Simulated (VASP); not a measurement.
# Sb in VASP: single point with PBE

Aim: the single point of Sb with PBE.

Everything below comes from runs of VASP 6.6.1. Logs are shortened: lines on timing, memory, paths and dates and some standing lists are left out, and cuts for length are marked.

## 1. The cell of the first run

The cell holds a slab with vacuum, 6 atoms: a = 7.144 Å, b = 7.144 Å, c = 22.710 Å, α = 90.00°, β = 90.00°, γ = 120.00°.

## 2. Single point, PBE

INCAR

```
SYSTEM = Sb
  ALGO = Normal
  DIPOL = 0.5 0.5 0.651
  EDIFF = 1E-6
  ENCUT = 400
  GGA = PE
  GGA_COMPAT = .False.
  IDIPOL = 3
  ISIF = 2
  ISMEAR = 0
  LASPH = .True.
  LCHARG = .True.
  LDIPOL = .True.
  LELF = .True.
  LREAL = .False.
  LVACPOTAV = .True.
  LVHAR = .True.
  LWAVE = .False.
  NBANDS = 24
  NELM = 120
  NELMDL = -8
  PREC = Accurate
  SIGMA = 0.04
```

KPOINTS

```
k-points
0
Gamma
  6 6 1
  0 0 0
```

POSCAR

```
Sb
1.0
    7.1437147141      0.0000000000      0.0000000000
   -3.5718573571      6.1866384198      0.0000000000
    0.0000000000      0.0000000000     22.7100000000
Sb
6
Direct
    0.6666670000      0.6666670000      0.6154671885
    0.3334936454      0.9998507040      0.6154745459
    1.0002940519      0.3334554148      0.6154745015
    0.3334982745      0.3331926609      0.6874117156
    1.0000011508      0.6666572887      0.6874090982
    0.6669630156      1.0001224342      0.6874149735
```

Potentials or basis: VASP PAW PBE potentials, release 64 (Sb).

Run with:

```sh
$ cat potpaw_PBE.64/Sb/POTCAR > POTCAR
$ mpirun -np 1 vasp_std > vasp.out
```

OUTCAR:

```text
SYSTEM = Sb
   EDIFF = 1E-6
   ENCUT = 400
   GGA = PE
   ISIF = 2
   ISMEAR = 0
   LASPH = .True.
   LREAL = .False.
   NELM = 120
   NELMDL = -8
   PREC = Accurate

 ion  position               nearest neighbor table
   1  0.667  0.667  0.615-   6 2.89   4 2.89   5 2.89
   2  0.333  1.000  0.615-   5 2.89   4 2.89   6 2.89
   3  0.000  0.333  0.615-   4 2.89   6 2.89   5 2.89
   4  0.333  0.333  0.687-   3 2.89   1 2.89   2 2.89
   5  0.000  0.667  0.687-   2 2.89   3 2.89   1 2.89
   6  0.667  0.000  0.687-   1 2.89   3 2.89   2 2.89

  LATTYP: Found a hexagonal cell.
 ALAT       =     7.1437147141
 C/A-ratio  =     3.1790183271

  Lattice vectors:

 A1 = (   7.1437147141,   0.0000000000,   0.0000000000)
 A2 = (  -3.5718573571,   6.1866384198,   0.0000000000)
 A3 = (   0.0000000000,   0.0000000000,  22.7100000000)

Analysis of symmetry for initial positions (statically):
=====================================================================
 Subroutine PRICEL returns:
 Original cell was already a primitive cell.

 Routine SETGRP: Setting up the symmetry group for a
 hexagonal supercell.

 Subroutine GETGRP returns: Found  1 space group operations
 (whereof  1 operations were pure point group operations)
 out of a pool of 24 trial point group operations.

The static configuration has the point symmetry C_1 .

Analysis of symmetry for dynamics (positions and initial velocities):
=====================================================================
 Subroutine PRICEL returns:
 Original cell was already a primitive cell.

 Routine SETGRP: Setting up the symmetry group for a
 hexagonal supercell.

 Subroutine GETGRP returns: Found  1 space group operations
 (whereof  1 operations were pure point group operations)
 out of a pool of 24 trial point group operations.

The dynamic configuration has the point symmetry C_1 .

 Subroutine INISYM returns: Found  1 space group operations
 (whereof  1 operations are pure point group operations),
 and found     1 'primitive' translations

----------------------------------------------------------------------------------------

                                     Primitive cell

  volume of cell :    1003.6816

  direct lattice vectors                    reciprocal lattice vectors
     7.143714714  0.000000000  0.000000000     0.139983194  0.080819335  0.000000000
    -3.571857357  6.186638420  0.000000000     0.000000000  0.161638669  0.000000000
     0.000000000  0.000000000 22.710000000     0.000000000  0.000000000  0.044033465

  length of vectors
     7.143714714  7.143714714 22.710000000     0.161638669  0.161638669  0.044033465

  position of ions in fractional coordinates (direct lattice)
     0.666667000  0.666667000  0.615467188
     0.333493645  0.999850704  0.615474546
     0.000294052  0.333455415  0.615474502
     0.333498275  0.333192661  0.687411716
     0.000001151  0.666657289  0.687409098
     0.666963016  0.000122434  0.687414973

  ion indices of the primitive-cell ions
   primitive index   ion index
                 1           1
                 2           2
                 3           3
                 4           4
                 5           5
                 6           6

----------------------------------------------------------------------------------------

 KPOINTS: k-points

Automatic generation of k-mesh.
 Grid dimensions read from file:
 generate k-points for:    6    6    1

 Generating k-lattice:

  Cartesian coordinates                     Fractional coordinates (reciprocal lattice)
     0.023330532  0.013469889  0.000000000     0.166666667 -0.000000000  0.000000000
     0.000000000  0.026939778  0.000000000     0.000000000  0.166666667  0.000000000
     0.000000000  0.000000000  0.044033465     0.000000000  0.000000000  1.000000000

  Length of vectors
     0.026939778  0.026939778  0.044033465

  Shift w.r.t. Gamma in fractional coordinates (k-lattice)
     0.000000000  0.000000000  0.000000000

 Subroutine IBZKPT returns following result:
 ===========================================

 Found     20 irreducible k-points:

 Following reciprocal coordinates:
            Coordinates               Weight
  0.000000  0.000000  0.000000      1.000000
  0.166667  0.000000  0.000000      2.000000
  0.000000  0.166667  0.000000      2.000000
 -0.166667  0.166667  0.000000      2.000000
  0.333333 -0.000000  0.000000      2.000000
  0.000000  0.333333  0.000000      2.000000
[... 12 lines left out ...]
  0.500000 -0.166667  0.000000      2.000000
  0.333333  0.333333  0.000000      2.000000
   k-points           NKPTS =     20   k-points in BZ     NKDIM =     20   number of bands    NBANDS=     24
   number of dos      NEDOS =    301   number of ions     NIONS =      6
   total plane-waves  NPLWV = 345600
   dimension x,y,z NGX =    48 NGY =   48 NGZ =  150
   dimension x,y,z NGXF=    96 NGYF=   96 NGZF=  300
   ions per type =               6
   NGX,Y,Z   is equivalent  to a cutoff of  11.17, 11.17, 10.98 a.u.
   NGXF,Y,Z  is equivalent  to a cutoff of  22.34, 22.34, 21.96 a.u.
 SYSTEM =  Sb
   PREC   = accura    normal or accurate (medium, high low for compatibility)
   ISTART =      0    job   : 0-new  1-cont  2-samecut
   ICHARG =      2    charge: 1-file 2-atom 10-const
   ISPIN  =      1    spin polarized calculation?
   LNONCOLLINEAR =      F non collinear calculations
   LSORBIT =      F    spin-orbit coupling
   LASPH  =      T    aspherical Exc in radial PAW
   ENCUT  =  400.0 eV  29.40 Ry    5.42 a.u.  11.65 11.65 37.03*2*pi/ulx,y,z
   NELM   =    120;   NELMIN=  2; NELMDL= -8     # of ELM steps
   EDIFF  = 0.1E-05   stopping-criterion for ELM
   LREAL  =      F    real-space projection
   EDIFFG = 0.1E-04   stopping-criterion for IOM
   NSW    =      0    number of steps for IOM
   IBRION =     -1    ionic relax: 0-MD 1-quasi-New 2-CG
   NFREE  =      0    steps in history (QN), initial steepest desc. (CG)
   ISIF   =      2    stress and relaxation
   ISYM   =      2    0-nonsym 1-usesym 2-fastsym
   POTIM  = 0.5000    time-step for ionic-motion
   TEBEG  =    0.0;   TEEND  =   0.0 temperature during run
   PSTRESS=    0.0 pullay stress
   NELECT =      30.0000    total number of electrons
   NUPDOWN=      -1.0000    fix difference up-down
   EMIN   =  10.00;   EMAX   =-10.00  energy-range for DOS
   EFERMI =   0.00;   METHOD = LEGACY
   ISMEAR =     0;   SIGMA  =   0.04  broadening in eV -4-tet -1-fermi 0-gaus
   EFERMI_NEDOS =   21; number of points for ismear=-14 and -15
   IALGO  =     38    algorithm
   IMIX   =      4    mixing-type and parameters
     AMIX     =   0.40;   BMIX     =  1.00
     AMIX_MAG =   1.60;   BMIX_MAG =  1.00
  volume/ion in A,a.u.               =     167.28      1128.86
  Fermi-wavevector in a.u.,A,eV,Ry     =   0.508062  0.960098  3.512029  0.258127
  Thomas-Fermi vector in A             =   1.519890
   LORBIT       =      0    0 simple, 1 ext, 2 COOP (PROOUT), +10 PAW based schemes
   GGA     = PE    functional components
   LHFCALC =     F    Hartree Fock is set to
   AEXX    =    0.0000 exact exchange contribution
   IVDW    =     0    specifies the selected vdW correction
   LEPSILON=     F    determine dielectric tensor
   LRPA    =     F    only Hartree local field effects (RPA)
 non-spin polarized calculation
 Gauss-broadening in eV      SIGMA  =   0.04
  energy-cutoff  :      400.00
  volume of cell :     1003.68
 maximum number of plane-waves:     18256
 NGX is ok and might be reduce to    48

 dipolmoment           0.000000      0.000000     -0.000003 electrons x Angstroem

 number of electron      29.9999995 magnetization

 dipolmoment           0.000000      0.000000      0.000001 electrons x Angstroem

 Free energy of the ion-electron system (eV)
  ---------------------------------------------------
  ext. energy  EPLUGINS =         0.00000000
  ---------------------------------------------------
  free energy    TOTEN  =       -24.31866882 eV

  energy without entropy =      -24.31866882  energy(sigma->0) =      -24.31866882

 E-fermi :  -2.6250     XC(G=0):  -2.3670

 val. band max:       -2.8221848895   @ k =   0.0000   0.0000   0.0000
 cond. band min:      -1.5028288123   @ k =   0.3333   0.3333   0.0000
 fundamental gap:      1.3193560771
 Fermi energy:        -2.6250306756

 k-point     1 :       0.0000    0.0000    0.0000
  band No.  band energies     occupation
      1     -14.0569      2.00000
      2     -11.2706      2.00000
      3     -11.2705      2.00000
      4     -11.2704      2.00000
      5     -11.2703      2.00000
      6      -9.0556      2.00000
[... 16 lines left out ...]
     23       0.8133      0.00000
     24       0.8134      0.00000

 k-point     2 :       0.1667    0.0000    0.0000
  band No.  band energies     occupation
      1     -13.9593      2.00000
      2     -11.9102      2.00000
      3     -11.7525      2.00000
      4     -10.8261      2.00000
      5     -10.6443      2.00000
      6      -9.0561      2.00000
[... 16 lines left out ...]
     23       0.6124      0.00000
     24       1.0467      0.00000

 k-point     3 :       0.0000    0.1667    0.0000
  band No.  band energies     occupation
      1     -13.9593      2.00000
      2     -11.9102      2.00000
      3     -11.7525      2.00000
      4     -10.8260      2.00000
      5     -10.6444      2.00000
      6      -9.0561      2.00000
[... 16 lines left out ...]
     23       0.6124      0.00000
     24       1.0467      0.00000
[... 406 lines left out ...]
 k-point    19 :       0.5000   -0.1667    0.0000
  band No.  band energies     occupation
      1     -13.3897      2.00000
      2     -12.8564      2.00000
      3     -12.4158      2.00000
      4     -10.2559      2.00000
      5      -9.7381      2.00000
      6      -9.2739      2.00000
[... 16 lines left out ...]
     23       0.6830      0.00000
     24       0.7744      0.00000

 k-point    20 :       0.3333    0.3333    0.0000
  band No.  band energies     occupation
      1     -12.9477      2.00000
      2     -12.9476      2.00000
      3     -12.9474      2.00000
      4      -9.6784      2.00000
      5      -9.6784      2.00000
      6      -9.6783      2.00000
[... 16 lines left out ...]
     23       0.7852      0.00000
     24       0.7853      0.00000

------------------------ aborting loop because EDIFF is reached ----------------------------------------

 vacuum level on the upper side and lower side of the slab       (xc-potential included)        -0.125        -0.121

  FORCE on cell =-STRESS in cart. coord.  units (eV):
  Direction    XX          YY          ZZ          XY          YZ          ZX
  --------------------------------------------------------------------------------------
  -------------------------------------------------------------------------------------
  Total        0.0157932      0.0162432      0.3744963     -0.0000141      0.0000436     -0.0005504
  in kB        0.0252107      0.0259291      0.5978086     -0.0000225      0.0000696     -0.0008786
  external PRESSURE =       0.2163161 kB  Pullay stress =       0.0000000 kB

 VOLUME and BASIS-vectors are now :
 -----------------------------------------------------------------------------
  energy-cutoff  :      400.00
  volume of cell :     1003.68
      direct lattice vectors                 reciprocal lattice vectors
     7.143714714  0.000000000  0.000000000     0.139983194  0.080819335  0.000000000
    -3.571857357  6.186638420  0.000000000     0.000000000  0.161638669  0.000000000
     0.000000000  0.000000000 22.710000000     0.000000000  0.000000000  0.044033465

 POSITION                                       TOTAL-FORCE (eV/Angst)
 -----------------------------------------------------------------------------------
      2.38124      4.12443     13.97726         0.002524     -0.000187     -0.079541
     -1.18894      6.18571     13.97743        -0.000998      0.001846     -0.079728
     -1.18895      2.06297     13.97743        -0.001193     -0.001685     -0.079724
      1.19230      2.06134     15.61112        -0.001034      0.001738      0.079755
     -2.38120      4.12437     15.61106         0.001896     -0.000085      0.079518
      4.76416      0.00076     15.61119        -0.001194     -0.001627      0.079719
 -----------------------------------------------------------------------------------
    total drift:                                0.000067     -0.000003      0.000024

  FREE ENERGIE OF THE ION-ELECTRON SYSTEM (eV)
  ---------------------------------------------------
  free  energy   TOTEN  =       -24.3186688247 eV

  energy  without entropy=      -24.3186688247  energy(sigma->0) =      -24.31866882

 vacuum level on the upper side and lower side of the slab         2.065         2.065
```

Run time: 5.6 min. Hardware: 1 thread of Oxide Virtual Turin-like, shared host; peak memory 0.73 GiB.

What came out:

```yaml
Free_energy: -24.3187 eV
Largest_force: 0.080 eV/Å
Band_gap_on_the_k_mesh: 1.32 eV
Ionisation_potential_of_the_upper_face: 4.89 eV
```

Forces on the atoms (eV/Å):
```
Sb   0.003  0.000 -0.080
Sb  -0.001  0.002 -0.080
Sb  -0.001 -0.002 -0.080
Sb  -0.001  0.002  0.080
Sb   0.002  0.000  0.080
Sb  -0.001 -0.002  0.080
```

Levels at points of the mesh, in eV from the valence-band top:
```csv
k point,band 12,band 13,band 14,band 15,band 16,band 17,band 18,band 19
"(0.00, 0.00, 0.00)",-1.73,-0.52,0.00,0.00,1.55,1.57,1.57,2.81
"(0.50, 0.00, 0.00)",-1.54,-1.40,-0.46,-0.46,1.65,2.23,2.23,2.52
"(0.00, 0.50, 0.00)",-1.54,-1.40,-0.46,-0.46,1.65,2.23,2.23,2.52
"(0.50, 0.50, 0.00)",-1.54,-1.40,-0.46,-0.46,1.65,2.23,2.23,2.52
```

Caveat: spin-orbit coupling is left out, which moves the levels of the heavy elements.
